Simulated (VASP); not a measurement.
Ga: single point with revPBE

Crystal: Ga.

```
Ga
1.0
    -2.55092    2.35961    1.41082
     2.35961   -2.55092    1.41082
     3.00772    3.00772   -1.76121
Ga
2
Direct
  0.98927 0.01073 0.00000
  0.76073 0.23927 0.50000
```

* Program: VASP 6.6.1
* Task: single point
* Functional: revPBE
* Potentials or basis: VASP PAW PBE potentials, release 64 (Ga_d)
* Cutoff: 520 eV
* k mesh: 12 × 12 × 8
* Occupations: fermi-dirac, width 0.1 eV
* Spin: no spin polarisation

```yaml
Pressure: 0.2 GPa
Band_gap_on_the_k_mesh: zero (bands 13 and 14 overlap by 7.98 eV)
```

Levels at points of the mesh, in eV from the Fermi level:
| k point | band 11 | band 12 | band 13 | band 14 | band 15 | band 16 |
| --- | --- | --- | --- | --- | --- | --- |
| (0.00, 0.00, 0.00) | -10.62 | -1.65 | -1.56 | 1.25 | 4.93 | 9.49 |
| (0.50, 0.00, 0.00) | -4.13 | -3.52 | -1.59 | -1.33 | 2.11 | 3.74 |
| (0.00, 0.50, 0.00) | -4.13 | -3.52 | -1.59 | -1.33 | 2.11 | 3.74 |
| (0.50, 0.50, 0.00) | -7.81 | -7.17 | 1.38 | 2.26 | 2.33 | 2.75 |
| (0.00, 0.00, 0.50) | -8.32 | -8.32 | 3.71 | 3.71 | 5.33 | 5.33 |
| (0.50, 0.00, 0.50) | -5.37 | -4.41 | 0.45 | 1.13 | 1.69 | 4.62 |
| (0.00, 0.50, 0.50) | -5.37 | -4.41 | 0.45 | 1.13 | 1.69 | 4.62 |
| (0.50, 0.50, 0.50) | -5.92 | -5.92 | -3.98 | -3.98 | 8.92 | 8.92 |

It took 11 min on 1 thread of Intel Xeon 8259CL, on a shared host, peak memory 0.47 GiB.

Caveat: the PAW data sets were made with another functional, which shifts forces and pressure a little.
